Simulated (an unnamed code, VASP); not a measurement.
## Al3GaN4: VASP beside the unnamed code

Contents of POSCAR:

```
Al3GaN4
1.0
    4.4014385300      0.0000000000      0.0000000000
    0.0000000000      4.4014385300      0.0000000000
    0.0000000000      0.0000000000      4.4014385300
Al Ga N
3 1 4
Direct
    0.5000000000      0.5000000000      0.0000000000
    0.5000000000      0.0000000000      0.5000000000
    0.0000000000      0.5000000000      0.5000000000
    0.0000000000      0.0000000000      0.0000000000
    0.7441634300      0.7441634300      0.2558365700
    0.7441634300      0.2558365700      0.7441634300
    0.2558365700      0.7441634300      0.7441634300
    0.2558365700      0.2558365700      0.2558365700
```

Contents of INCAR.step1:

```
SYSTEM = Al3GaN4
ALGO     = Normal         ! electronic algorithm
EDIFF    = 1E-5           ! SCF threshold, eV
ENCUT    = 1460           ! plane-wave cutoff, eV
GGA      = PE             ! functional
GGA_COMPAT= .False.      
ISMEAR   = 0              ! smearing method
LASPH    = .True.         ! aspherical terms in the spheres
LCHARG   = .False.        ! write CHGCAR
LREAL    = .False.        ! projectors in reciprocal space
LWAVE    = .True.         ! write WAVECAR
NBANDS   = 31             ! bands
NELM     = 120            ! most SCF steps
PREC     = Accurate       ! precision mode
SIGMA    = 0.05           ! smearing width, eV
```

The input INCAR.step2:

```
SYSTEM = Al3GaN4
ALGO     = Normal         ! electronic algorithm
EDIFF    = 1E-6           ! SCF threshold, eV
ENCUT    = 1460           ! plane-wave cutoff, eV
GGA_COMPAT= .False.      
ISIF     = 2              ! what is computed and relaxed
ISMEAR   = 0              ! smearing method
ISTART   = 1            
LASPH    = .True.         ! aspherical terms in the spheres
LCHARG   = .False.        ! write CHGCAR
LMIXTAU  = .True.       
LREAL    = .False.        ! projectors in reciprocal space
LWAVE    = .False.        ! write WAVECAR
METAGGA  = R2SCAN         ! meta-GGA
NBANDS   = 31             ! bands
NELM     = 120            ! most SCF steps
PREC     = Accurate       ! precision mode
SIGMA    = 0.05           ! smearing width, eV
```

File KPOINTS:

```
k-points
0
Gamma
  6 6 6
  0 0 0
```

Input for the unnamed code:

```yaml
crystal:
  lattice:
    - [4.40143853, 0.0, 0.0]
    - [0.0, 4.40143853, 0.0]
    - [0.0, 0.0, 4.40143853]
  atoms:
    - { symbol: Al, position: [0.5, 0.5, 0.0] }
    - { symbol: Al, position: [0.5, 0.0, 0.5] }
    - { symbol: Al, position: [0.0, 0.5, 0.5] }
    - { symbol: Ga, position: [0.0, 0.0, 0.0] }
    - { symbol: "N", position: [0.74416343, 0.74416343, 0.25583657] }
    - { symbol: "N", position: [0.74416343, 0.25583657, 0.74416343] }
    - { symbol: "N", position: [0.25583657, 0.74416343, 0.74416343] }
    - { symbol: "N", position: [0.25583657, 0.25583657, 0.25583657] }
basis:
  ecutwfc: 500
kpoints:
  mp_grid: { grid: [6, 6, 6] }
hamiltonian:
  xc: r2scan
scf:
  occupations: { method: gaussian, width: 0.05 }
output:
  forces: true
  stress: true
  eigenvalues: true
  write_density: true
  write_potential: true
  elf: true
  volumetric_format: npy
```

Alike in both runs: task single point; functional r2SCAN; k mesh 6 × 6 × 6; occupations gaussian, width 0.05 eV; no spin polarisation.

```csv
,VASP,unnamed code
version,VASP 6.6.1,unnamed code
potentials or method,"VASP PAW PBE potentials, release 64 (Al, Ga_d, N_h)","scalar-relativistic, plane waves, PAW"
plane-wave cutoff (eV),1460,500
valence electrons in the cell,42,42
```

```tsv
	VASP	unnamed code	unnamed code less VASP
gap on the k mesh at the Fermi level (eV)	4.01	4.01	+0.003
least direct gap on the mesh (eV)	4.01	4.01	+0.003
pressure (GPa)	-0.2	0.0	+0.13
rms of the force components (eV/Å)	0.008	0.024	+0.0160
```

VASP's potentials were made for PBE, not for r2SCAN. Atom by atom the forces differ by 0.031 eV/Å (rms over components). With one functional, cell and mesh, what is left measures potentials, basis and numerics.

How long it took:

|  | VASP | unnamed code |
| --- | --- | --- |
| wall time | not given | 3.3 s |
| run on | 1 core | 2 threads |
| processor | Intel Xeon Platinum 8259CL (Skylake/Cascade Lake) | AMD EPYC 9R45 (Zen 5) |
| launch command | `mpirun -np 1 vasp_std > vasp.out` | `dft run input.yaml --threads 2 --pin off --max-ram 5120MiB --backend cpu --events-out ev --progress --plain --runs-dir out` |

Each run was timed once on a host shared with other jobs, which can slow it. A run may also have computed things that aren't shown. The unnamed code was a development build. These times show the scale of the cost.
